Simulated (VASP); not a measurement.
A run of VASP 6.6.1:

File INCAR:

```
SYSTEM = Mg5SiN2
PREC = Accurate
ENCUT = 600
EDIFF = 1E-7
ISMEAR = 0
SIGMA = 0.15
LREAL = .False.
LASPH = .True.
NELM = 120
ALGO = Normal
ISIF = 3
LWAVE = .False.
LCHARG = .False.
GGA = PE
IBRION = 2
NSW = 36
EDIFFG = -0.08
GGA_COMPAT = .False.
NELMIN = 4
```

File KPOINTS:

```
Automatic mesh
0
Gamma
  3 3 2
  0 0 0
```

Contents of POSCAR:

```
Mg5SiN2
1.0
    4.2612871000      0.0000000000      0.0000000000
    0.0000000000      4.2612871000      0.0000000000
    0.0000000000      0.0000000000      5.9152901600
Mg Si N
5 1 2
Direct
    0.5000000000      0.0000000000      0.2500000000
    0.0000000000      0.5000000000      0.2500000000
    0.5000000000      0.0000000000      0.7500000000
    0.0000000000      0.5000000000      0.7500000000
    0.0000000000      0.0000000000      0.0000000000
    0.5000000000      0.5000000000      0.5000000000
    0.5000000000      0.5000000000      0.0000000000
    0.0000000000      0.0000000000      0.5000000000
```

Potentials or basis: VASP PAW PBE potentials, release 64 (Mg, Si, N).

Command:

```bash
$ cat potpaw_PBE.64/Mg/POTCAR potpaw_PBE.64/Si/POTCAR potpaw_PBE.64/N/POTCAR > POTCAR
$ mpirun -np 1 vasp_std > vasp.out
```

Hardware: 1 thread of Intel Xeon 8481C, with other jobs on the host.

Problem. Estimate the wall time of this run.

Solution. It took 2.7 min on 1 thread of Intel Xeon 8481C (shared host), peak memory 0.25 GiB. Counts: scf iterations 71, k points 6, ion steps 7.
